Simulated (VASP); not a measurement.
# Mg16O17 (a cell with a defect) in VASP: further runs

The runs below take Mg16O17 (a cell with a defect) through single point, with PBE.

All numbers are computed with VASP 6.6.1; they aren't measurements. Logs are shortened: lines on timing, memory, paths and dates and some standing lists are left out, and cuts for length are marked.

## Step 1: The cell of the first run

The cell holds a defect, 33 atoms: a = 7.369 Å, b = 7.369 Å, c = 7.369 Å, α = 109.47°, β = 109.47°, γ = 109.47°.

## Step 2: Single point, PBE

Input file INCAR:

```
PREC = Accurate
ENCUT = 520
EDIFF = 1E-6
ISMEAR = -1
SIGMA = 0.01
LREAL = Auto
LASPH = T
NELM = 120
ALGO = Normal
ISIF = 2
LWAVE = F
LCHARG = T
GGA = PE
LELF = T
LVHAR = T
NBANDS = 89
GGA_COMPAT = F
```

Input file KPOINTS:

```
Automatic mesh
0
Gamma
  1 1 1
  0.25 0.25 0.25
```

Input file POSCAR:

```
Mg16O17
1.0
   -4.2543812300      4.2543812300      4.2543812300
    4.2543812300     -4.2543812300      4.2543812300
    4.2543812300      4.2543812300     -4.2543812300
Mg O
16 17
Direct
   -0.0002860942     -0.0001106726      0.0072625026
   -0.0010077855      0.2495287234      0.7569113899
   -0.0002965372      0.4998807574      0.5072571561
    0.0004339622      0.7502510558      0.2576330093
    0.2493562120     -0.0008306989      0.7569112950
    0.2348457871      0.2350190121      0.5085791152
    0.2348368289      0.4998841541      0.2410706849
    0.2493430744      0.7502438401      0.0072607665
    0.4997062462     -0.0001217963      0.5072585175
    0.4997095998      0.2350127908      0.2410734669
    0.4997114917      0.4998876496      0.0073135170
    0.4997061409      0.7647659829      0.7734537965
    0.7500766987      0.0006100776      0.2576333505
    0.7500679374      0.2495173862      0.0072578614
    0.7645833363      0.4998807314      0.7734589456
    0.7645818646      0.7647566768      0.5059610119
   -0.0002955653     -0.0001202830      0.5072524622
    0.0023168709      0.2511837249      0.2585622349
   -0.0002790050      0.4998840656      0.0072601762
   -0.0028967281      0.7485940926      0.7559583211
    0.2510090516      0.0024917803      0.2585627498
    0.2403288464      0.2405054841     -0.0085485124
    0.2402911965      0.4998868790      0.7636588637
    0.2510111778      0.7485733388      0.5072575107
    0.4997098560     -0.0001024848      0.0072598014
    0.4997144186      0.2404644015      0.7636596637
    0.4996968512      0.4998744565      0.4100406524
    0.4997045313      0.7592854931      0.2508428608
    0.7484161654     -0.0027221282      0.7559566646
    0.7483962427      0.2511847365      0.5072572900
    0.7591126876      0.4998781757      0.2508441950
    0.7591065062      0.7592808581      0.0230711760
    0.4997236212      0.4998994326      0.6044942421
```

Potentials or basis: VASP PAW PBE potentials, release 64 (Mg, O).

Launch:

```sh
> cat potpaw_PBE.64/Mg/POTCAR potpaw_PBE.64/O/POTCAR > POTCAR
> mpirun -np 1 vasp_std > vasp.out
```

OUTCAR:

```text
PREC = Accurate
   ENCUT = 520
   EDIFF = 1E-6
   ISMEAR = -1
   LREAL = Auto
   LASPH = T
   NELM = 120
   ISIF = 2
   GGA = PE

 ion  position               nearest neighbor table
   1  1.000  1.000  0.007-  32 2.12  22 2.12  20 2.13  18 2.13  29 2.13  21 2.13  14 3.00   8 3.00
                             2 3.01   5 3.01  13 3.01   4 3.01   7 3.01  10 3.01  12 3.01  15 3.01
   2  0.999  0.250  0.757-  22 2.06  23 2.06  19 2.13  17 2.13  29 2.14  30 2.14   7 2.91   6 2.91
                            15 2.92  16 2.92  14 3.00  13 3.00   9 3.00   1 3.01   3 3.01   8 3.01
   3  1.000  0.500  0.507-  23 2.12  31 2.12  24 2.13  30 2.13  18 2.13  20 2.13  13 3.00   5 3.00
                             4 3.01  14 3.01   8 3.01   2 3.01  10 3.01  16 3.01  12 3.01   6 3.01
   4  0.000  0.750  0.258-  31 2.06  32 2.06  17 2.13  19 2.13  24 2.14  21 2.14  15 2.91  16 2.91
                             6 2.92   7 2.92   9 3.00   5 3.00   8 3.00   3 3.01   1 3.01  13 3.01
   5  0.249  0.999  0.757-  22 2.06  26 2.06  25 2.13  17 2.13  20 2.14  24 2.14  10 2.91   6 2.91
                            12 2.92  16 2.92   8 3.00   4 3.00   3 3.00   1 3.01   9 3.01  14 3.01
   6  0.235  0.235  0.509-  33 1.93  17 2.00  21 2.13  18 2.13  23 2.19  26 2.19  27 2.74   5 2.91
                             2 2.91   4 2.92  13 2.92  11 3.00   9 3.01   3 3.01   1 3.02  15 3.19
   7  0.235  0.500  0.241-  27 1.93  19 2.00  24 2.13  18 2.13  22 2.19  28 2.19  33 2.74   2 2.91
                             8 2.91  14 2.92   4 2.92  11 3.00   9 3.01   1 3.01   3 3.02  10 3.19
   8  0.249  0.750  0.007-  28 2.06  23 2.06  19 2.13  25 2.13  21 2.14  20 2.14   7 2.91  12 2.91
                            15 2.92  10 2.92   1 3.00   5 3.00   4 3.00   9 3.01   3 3.01   2 3.01
   9  0.500  1.000  0.507-  26 2.12  28 2.12  30 2.13  24 2.13  21 2.13  29 2.13   4 3.00   2 3.00
[... 10 lines left out ...]
                            12 2.92   7 2.92   2 3.00   1 3.00  13 3.00   3 3.01   9 3.01   5 3.01
  15  0.765  0.500  0.773-  33 1.93  19 2.00  30 2.13  20 2.13  26 2.19  32 2.19  27 2.74  14 2.91
                             4 2.91   8 2.92   2 2.92  11 3.00   9 3.01   1 3.01   3 3.02   6 3.19
  16  0.765  0.765  0.506-  27 1.93  17 2.00  20 2.13  29 2.13  28 2.19  31 2.19  33 2.74   4 2.91
                            13 2.91   2 2.92   5 2.92  11 3.00   9 3.01   3 3.01   1 3.02  10 3.19
  17  1.000  1.000  0.507-  16 2.00   6 2.00  13 2.13   4 2.13   2 2.13   5 2.13
  18  0.002  0.251  0.259-   6 2.13   7 2.13   1 2.13   3 2.13  13 2.14  14 2.14
  19  1.000  0.500  0.007-   7 2.00  15 2.00   2 2.13   8 2.13  14 2.13   4 2.13
  20  0.997  0.749  0.756-  16 2.13  15 2.13   1 2.13   3 2.13   5 2.14   8 2.14
  21  0.251  0.002  0.259-   6 2.13  10 2.13   1 2.13   9 2.13   8 2.14   4 2.14
  22  0.240  0.241  0.991-   2 2.06   5 2.06   1 2.12  11 2.14   7 2.19  10 2.19
  23  0.240  0.500  0.764-   8 2.06   2 2.06   3 2.12  11 2.14  12 2.19   6 2.19
  24  0.251  0.749  0.507-  12 2.13   7 2.13   9 2.13   3 2.13   4 2.14   5 2.14
  25  0.500  1.000  0.007-  10 2.00  12 2.00   5 2.13  14 2.13   8 2.13  13 2.13
  26  0.500  0.240  0.764-  14 2.06   5 2.06   9 2.12  11 2.14  15 2.19   6 2.19
  27  0.500  0.500  0.410-  33 1.43   7 1.93  10 1.93  16 1.93   6 2.74  12 2.74  15 2.74
  28  0.500  0.759  0.251-   8 2.06  13 2.06   9 2.12  11 2.14   7 2.19  16 2.19
  29  0.748  0.997  0.756-  16 2.13  12 2.13   1 2.13   9 2.13   2 2.14  14 2.14
  30  0.748  0.251  0.507-  10 2.13  15 2.13   9 2.13   3 2.13  13 2.14   2 2.14
  31  0.759  0.500  0.251-  14 2.06   4 2.06   3 2.12  11 2.14  10 2.19  16 2.19
  32  0.759  0.759  0.023-   4 2.06  13 2.06   1 2.12  11 2.14  15 2.19  12 2.19
  33  0.500  0.500  0.604-  27 1.43  15 1.93  12 1.93   6 1.93  16 2.74  10 2.74   7 2.74

  LATTYP: Found a body centered cubic cell.
 ALAT       =     8.5087624600

  Lattice vectors:

 A1 = (  -4.2543812300,   4.2543812300,   4.2543812300)
 A2 = (   4.2543812300,  -4.2543812300,   4.2543812300)
 A3 = (   4.2543812300,   4.2543812300,  -4.2543812300)

Analysis of symmetry for initial positions (statically):
=====================================================================
 Subroutine PRICEL returns:
 Original cell was already a primitive cell.

 Routine SETGRP: Setting up the symmetry group for a
 body centered cubic supercell.

 Subroutine GETGRP returns: Found  2 space group operations
 (whereof  1 operations were pure point group operations)
 out of a pool of 48 trial point group operations.

The static configuration has the point symmetry C_1 .
 The point group associated with its full space group is C_1h.

Analysis of symmetry for dynamics (positions and initial velocities):
=====================================================================
 Subroutine PRICEL returns:
 Original cell was already a primitive cell.

 Routine SETGRP: Setting up the symmetry group for a
 body centered cubic supercell.

 Subroutine GETGRP returns: Found  2 space group operations
 (whereof  1 operations were pure point group operations)
 out of a pool of 48 trial point group operations.

The dynamic configuration has the point symmetry C_1 .
 The point group associated with its full space group is C_1h.

 Subroutine INISYM returns: Found  2 space group operations
 (whereof  1 operations are pure point group operations),
 and found     1 'primitive' translations

[... 102 lines left out ...]

  Shift w.r.t. Gamma in fractional coordinates (k-lattice)
     0.250000000  0.250000000  0.250000000

 Subroutine IBZKPT returns following result:
 ===========================================

 Found      1 irreducible k-points:

 Following reciprocal coordinates:
            Coordinates               Weight
  0.250000  0.250000  0.250000      2.000000
   k-points           NKPTS =      1   k-points in BZ     NKDIM =      1   number of bands    NBANDS=     89
   number of dos      NEDOS =    301   number of ions     NIONS =     33
   total plane-waves  NPLWV = 175616
   dimension x,y,z NGX =    56 NGY =   56 NGZ =   56
   dimension x,y,z NGXF=   112 NGYF=  112 NGZF=  112
   ions per type =              16  17
   NGX,Y,Z   is equivalent  to a cutoff of  12.63, 12.63, 12.63 a.u.
   NGXF,Y,Z  is equivalent  to a cutoff of  25.27, 25.27, 25.27 a.u.
 SYSTEM =  unknown system
   PREC   = accura    normal or accurate (medium, high low for compatibility)
   ISTART =      0    job   : 0-new  1-cont  2-samecut
   ICHARG =      2    charge: 1-file 2-atom 10-const
   ISPIN  =      1    spin polarized calculation?
   LNONCOLLINEAR =      F non collinear calculations
   LSORBIT =      F    spin-orbit coupling
   LASPH  =      T    aspherical Exc in radial PAW
   ENCUT  =  520.0 eV  38.22 Ry    6.18 a.u.  13.70 13.70 13.70*2*pi/ulx,y,z
   NELM   =    120;   NELMIN=  2; NELMDL= -5     # of ELM steps
   EDIFF  = 0.1E-05   stopping-criterion for ELM
   LREAL  =      T    real-space projection
   EDIFFG = 0.1E-04   stopping-criterion for IOM
   NSW    =      0    number of steps for IOM
   IBRION =     -1    ionic relax: 0-MD 1-quasi-New 2-CG
   NFREE  =      0    steps in history (QN), initial steepest desc. (CG)
   ISIF   =      2    stress and relaxation
   ISYM   =      2    0-nonsym 1-usesym 2-fastsym
   POTIM  = 0.5000    time-step for ionic-motion
   TEBEG  =    0.0;   TEEND  =   0.0 temperature during run
   PSTRESS=    0.0 pullay stress
   NELECT =     134.0000    total number of electrons
   NUPDOWN=      -1.0000    fix difference up-down
   EMIN   =  10.00;   EMAX   =-10.00  energy-range for DOS
   EFERMI =   0.00;   METHOD = LEGACY
   ISMEAR =    -1;   SIGMA  =   0.01  broadening in eV -4-tet -1-fermi 0-gaus
   EFERMI_NEDOS =   21; number of points for ismear=-14 and -15
   IALGO  =     38    algorithm
   IMIX   =      4    mixing-type and parameters
     AMIX     =   0.40;   BMIX     =  1.00
     AMIX_MAG =   1.60;   BMIX_MAG =  1.00
  volume/ion in A,a.u.               =       9.33        62.99
  Fermi-wavevector in a.u.,A,eV,Ry     =   1.240471  2.344151 20.936222  1.538769
  Thomas-Fermi vector in A             =   2.374910
   LORBIT       =      0    0 simple, 1 ext, 2 COOP (PROOUT), +10 PAW based schemes
   GGA     = PE    functional components
   LHFCALC =     F    Hartree Fock is set to
   AEXX    =    0.0000 exact exchange contribution
   IVDW    =     0    specifies the selected vdW correction
   LEPSILON=     F    determine dielectric tensor
   LRPA    =     F    only Hartree local field effects (RPA)
 non-spin polarized calculation
  energy-cutoff  :      520.00
  volume of cell :      308.01
 maximum number of plane-waves:      8280
 NGX is ok and might be reduce to    54

 number of electron     134.0000028 magnetization

 Free energy of the ion-electron system (eV)
  ---------------------------------------------------
  ext. energy  EPLUGINS =         0.00000000
  ---------------------------------------------------
  free energy    TOTEN  =      -192.97591737 eV

  energy without entropy =     -192.97591737  energy(sigma->0) =     -192.97591737

 E-fermi :   3.7411     XC(G=0): -11.0539

 val. band max:        3.3872951000   @ k =   0.2500   0.2500   0.2500
 cond. band min:       8.7893399459   @ k =   0.2500   0.2500   0.2500
 fundamental gap:      5.4020448460
 Fermi energy:         3.7410804622

 k-point     1 :       0.2500    0.2500    0.2500
  band No.  band energies     occupation
      1     -18.1055      2.00000
      2     -13.5650      2.00000
      3     -13.5649      2.00000
      4     -13.5526      2.00000
      5     -13.1018      2.00000
      6     -12.8872      2.00000
[... 71 lines left out ...]
     78      12.6234      0.00000
     79      12.7400      0.00000
 [bands above 79 left out]

------------------------ aborting loop because EDIFF is reached ----------------------------------------

  FORCE on cell =-STRESS in cart. coord.  units (eV):
  Direction    XX          YY          ZZ          XY          YZ          ZX
  --------------------------------------------------------------------------------------
  -------------------------------------------------------------------------------------
  Total       12.4860470     12.4860470     12.4794247      3.1039010     -3.1061914     -3.1062005
  in kB       64.9480839     64.9480839     64.9136375     16.1454159    -16.1573297    -16.1573773
  external PRESSURE =      64.9366018 kB  Pullay stress =       0.0000000 kB

 VOLUME and BASIS-vectors are now :
 -----------------------------------------------------------------------------
  energy-cutoff  :      520.00
  volume of cell :      308.01
      direct lattice vectors                 reciprocal lattice vectors
    -4.254381230  4.254381230  4.254381230     0.000000000  0.117525904  0.117525904
     4.254381230 -4.254381230  4.254381230     0.117525904  0.000000000  0.117525904
     4.254381230  4.254381230 -4.254381230     0.117525904  0.117525904  0.000000000

 POSITION                                       TOTAL-FORCE (eV/Angst)
 -----------------------------------------------------------------------------------
      0.03164      0.03015      8.47618         0.000752      0.000752     -0.001228
      0.03169      6.40869      2.09149        -0.000431      0.001901      0.002953
      0.03163      4.28450      4.22174         0.000603      0.000891     -0.000357
      4.28608     -2.09394      2.09763         0.000174     -0.002704     -0.003028
      6.41018      0.03020      2.09151         0.001901     -0.000431      0.002953
      2.16443      2.16295     -0.16471         0.008782      0.008782      0.003075
[... 25 lines left out ...]
      0.09890      0.09741      6.36165        -0.000602     -0.000602      0.004361
      2.57250      2.57100      1.68103         0.147473      0.147473     -0.147330
 -----------------------------------------------------------------------------------
    total drift:                                0.014383     -0.056294      0.026079

  FREE ENERGIE OF THE ION-ELECTRON SYSTEM (eV)
  ---------------------------------------------------
  free  energy   TOTEN  =      -192.9759173660 eV

  energy  without entropy=     -192.9759173660  energy(sigma->0) =     -192.97591737
```

Wall time 3.5 min (1 thread of Intel Xeon 8481C, shared host); peak memory 0.4 GiB.

What came out:

```yaml
Free_energy: -192.9759 eV
Pressure: 6.5 GPa
Largest_force: 0.255 eV/Å
Band_gap_on_the_k_mesh: 5.40 eV
```

Forces on the atoms (eV/Å):
```
Mg   0.001  0.001 -0.001
Mg   0.000  0.002  0.003
Mg   0.001  0.001  0.000
Mg   0.000 -0.003 -0.003
Mg   0.002  0.000  0.003
Mg   0.009  0.009  0.003
Mg  -0.007  0.004  0.008
Mg  -0.002  0.003  0.000
Mg   0.001  0.001  0.000
Mg   0.004 -0.007  0.008
Mg  -0.001 -0.001  0.002
Mg  -0.004  0.009 -0.009
Mg  -0.003  0.000 -0.003
Mg   0.003 -0.002  0.000
Mg   0.009 -0.004 -0.009
Mg  -0.008 -0.008 -0.005
O   -0.001 -0.001  0.001
O    0.001 -0.004 -0.002
O   -0.001 -0.002  0.001
O    0.001  0.003  0.004
O   -0.004  0.001 -0.002
O    0.000  0.000 -0.006
O   -0.002 -0.004  0.001
O    0.003 -0.004  0.000
O   -0.002 -0.001  0.001
O   -0.004 -0.002  0.001
O   -0.144 -0.144  0.146
O    0.004  0.000  0.000
O    0.003  0.001  0.004
O   -0.004  0.003  0.000
O    0.000  0.004  0.000
O   -0.001 -0.001  0.004
O    0.147  0.147 -0.147
```

Caveat: the k points lie up to 1.04 Å⁻¹ apart.

(Continued in part 2 of 2.)
